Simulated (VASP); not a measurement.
Input of a VASP 6.6.1 run:

Contents of INCAR:

```
ALGO = Normal ; EDIFF = 1E-6
ENCUT = 600 ; GGA = PE
GGA_COMPAT = F ; ISIF = 2
ISMEAR = 0 ; IVDW = 12
LASPH = T ; LCHARG = F
LREAL = F ; LWAVE = F
NBANDS = 19 ; NELM = 120
PREC = Accurate ; SIGMA = 0.05
```

KPOINTS

```
k-points
0
Gamma
  8 8 8
```

The input POSCAR:

```
CaF2
1.0
    0.0000000000      2.7348855613      2.7348855613
    2.7348855613      0.0000000000      2.7348855613
    2.7348855613      2.7348855613      0.0000000000
Ca F
1 2
Direct
    0.0000000000      0.0000000000      0.0000000000
    0.2500000000      0.2500000000      0.2500000000
    0.7500000000      0.7500000000      0.7500000000
```

Potentials or basis: VASP PAW PBE potentials, release 64 (Ca_sv, F).

Run with:

```bash
$ cat potpaw_PBE.64/Ca_sv/POTCAR potpaw_PBE.64/F/POTCAR > POTCAR
$ mpirun -np 1 vasp_std > vasp.out
```

Question: What does it give for the pressure?

Answer: 0.2 GPa.

Question: Estimate the dispersion energy per atom.

Answer: -0.156 eV.

Question: What does it give for the band gap on the k mesh?

Answer: 7.26 eV (least direct gap 7.51 eV).

A k mesh can miss the band edges.

The PBE+D3(BJ) single point behind this (3 atoms in its input) took 15 s of wall time on one MPI rank of Intel Xeon Platinum 8488C (Sapphire Rapids). The host was shared, so the time is rough.
